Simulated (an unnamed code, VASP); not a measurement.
# Nb in VASP and in the unnamed code

Contents of INCAR:

```
SYSTEM = Nb
PREC = Accurate
ENCUT = 400
EDIFF = 1E-6
ISMEAR = -1
SIGMA = 0.05
LREAL = .FALSE.
LASPH = .TRUE.
NELM = 200
ALGO = Normal
ISIF = 2
LWAVE = .FALSE.
LCHARG = .FALSE.
MAGMOM = 0 0 0 0 0 0 0 0 0
LORBIT = 11
LSORBIT = .TRUE.
GGA_COMPAT = .FALSE.
LORBMOM = .TRUE.
LMAXMIX = 4
LDIPOL = .TRUE.
IDIPOL = 3
DIPOL = 0.5 0.5 0.500
GGA = PS
NBANDS = 52
NELMDL = -8
```

File KPOINTS:

```
regular mesh
0
G
  10 10 1
  0 0 0
```

File POSCAR:

```
Nb
1.0
    3.2722439174      0.0000000000      0.0000000000
    0.0000000000      3.2722439174      0.0000000000
    0.0000000000      0.0000000000     19.2722000000
Nb
3
Direct
    0.0000000000      0.0000000000      0.4258375869
    0.5000000000      0.5000000000      0.5000000343
    0.0000000000      0.0000000000      0.5741623788
```

Input for the unnamed code:

```yaml
crystal:
  lattice:
    - [3.2722439174, 0.0, 0.0]
    - [0.0, 3.2722439174, 0.0]
    - [0.0, 0.0, 19.2722]
  atoms:
    - { symbol: Nb, position: [0.0, 0.0, 0.4258375869] }
    - { symbol: Nb, position: [0.5, 0.5, 0.5000000343] }
    - { symbol: Nb, position: [0.0, 0.0, 0.5741623788] }
kpoints:
  mp_grid: { grid: [10, 10, 1] }
scf:
  occupations: { method: fermi_dirac, width: 0.05 }
hamiltonian:
  xc: pbesol
  pseudopotentials: { kind: paw_fr }
output:
  forces: true
  stress: true
  eigenvalues: true
efield:
  axis: 3
  amplitude: 0
  dipole_correction: true
magnetization:
  noncollinear: true
  spin_orbit: true
```

Alike in both runs: task single point; functional PBEsol; k mesh 10 × 10 × 1; occupations fermi-dirac, width 0.05 eV; non-collinear spin, spin-orbit coupling.

|  | VASP | unnamed code |
| --- | --- | --- |
| version | VASP 6.6.1 | unnamed code |
| potentials or method | VASP PAW PBE potentials, release 64 (Nb_sv) | PAW with the unnamed code's default frozen-core files, fully relativistic files with spin-orbit coupling |
| plane-wave cutoff (eV) | 400 | 420 |
| valence electrons in the cell | 39 | 39 |

VASP gave:

- rms of the force components (eV/Å): 0.001

Question: Estimate the unnamed code's values.

Answer: rms of the force components (eV/Å): 0.003.

VASP's potentials were made for PBE, not for PBEsol. Atom by atom the forces differ by 0.002 eV/Å (rms over components). The functional is the same, so the differences come from potentials, cutoffs and numerics.

Run times:

|  | VASP | unnamed code |
| --- | --- | --- |
| wall time | not given | 77 s |
| run on | 1 core | 1 thread |
| processor | Intel Xeon 8259CL | Arm Neoverse V1 |
| launch command | `mpirun -np 1 vasp_ncl > vasp.out` | `dft run input.yaml --threads 1 --pin off --max-ram 3584MiB --backend cpu --events-out ev --progress --plain --runs-dir out` |

Each time is that of a single run on a host shared with other jobs, which can slow it. A time includes anything else that the run computed. The unnamed code was a development build.
